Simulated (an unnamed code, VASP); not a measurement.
**NaRh in VASP and in the unnamed code**

Contents of INCAR:

```
PREC     = Accurate       # precision mode
ENCUT    = 600            # plane-wave cutoff, eV
EDIFF    = 1E-6           # SCF threshold, eV
ISMEAR   = 0              # smearing method
SIGMA    = 0.1            # smearing width, eV
LREAL    = False          # projectors in reciprocal space
LASPH    = True           # aspherical terms in the spheres
NELM     = 60             # most SCF steps
ALGO     = Fast           # electronic algorithm
ISIF     = 3              # what is computed and relaxed
LWAVE    = False          # write WAVECAR
LCHARG   = False          # write CHGCAR
GGA      = PE             # functional
IBRION   = 2              # ionic algorithm
NSW      = 90             # ionic steps
EDIFFG   = -0.04          # ionic threshold
```

KPOINTS

```
Automatic mesh
0
Gamma
  6 6 4
```

Contents of POSCAR:

```
NaRh
1.0
    1.8422412700     -2.6053225900      0.0000000000
    1.8422412700      2.6053225900      0.0000000000
    0.0000000000      0.0000000000      5.2106451800
Na Rh
1 1
Direct
    0.5000000000      0.5000000000      0.5000000000
    0.0000000000      0.0000000000      0.0000000000
```

Input for the unnamed code:

```yaml
crystal:
  lattice:
    - [1.84224127, -2.60532259, 0.0]
    - [1.84224127, 2.60532259, 0.0]
    - [0.0, 0.0, 5.21064518]
  atoms:
    - { symbol: Na, position: [0.5, 0.5, 0.5] }
    - { symbol: Rh, position: [0.0, 0.0, 0.0] }
basis:
  ecutwfc: 420
kpoints:
  mp_grid: { grid: [6, 6, 4] }
hamiltonian:
  xc: pbe
scf:
  occupations: { method: gaussian, width: 0.1 }
  lower_state_search: "off"
output:
  forces: true
  stress: true
  eigenvalues: true
relax:
  adjacent_minimum: "off"
  f_tol: 0.04
  max_steps: 70
  cell: { stress_tol: 0.4 }
```

Alike in both runs: task relaxation of cell and atoms; functional PBE; k mesh 6 × 6 × 4; occupations gaussian, width 0.1 eV; no spin polarisation.

```csv
,VASP,unnamed code
version,VASP 6.6.1,unnamed code
potentials or method,"VASP PAW PBE potentials, release 64 (Na_pv, Rh_pv), cutoff 600 eV","scalar-relativistic, plane waves, PAW"
valence electrons in the cell,22,26
```

|  | VASP | unnamed code | unnamed code less VASP |
| --- | --- | --- | --- |
| gap on the k mesh at the Fermi level, each at its own relaxed structure (eV) | none | none | - |
| relaxed volume (Å³/atom) | 16.61 | 16.59 | -0.020 |
| relaxed cell length with the largest relative difference (Å) | 2.731 | 2.730 | -0.0009 |

A gap of «none» marks a metal or a gap that the smearing closes. VASP's potentials hold 22 valence electrons a cell and the unnamed code's 26, so a difference there can come from the potentials and not from the codes.

Noted on VASP's run: the volume moved by over 15 %.

Time and hardware:

- unnamed code: 14 s of wall time on 1 thread of an Arm Neoverse V2, started by `dft run input.yaml --threads 1 --pin off --max-ram 2048MiB --backend cpu --events-out ev --progress --plain --runs-dir out`.

Each run was timed once on a host shared with other jobs, which can slow it. The unnamed code's time covers its whole relaxation, of 8 steps. The unnamed code was a development build.
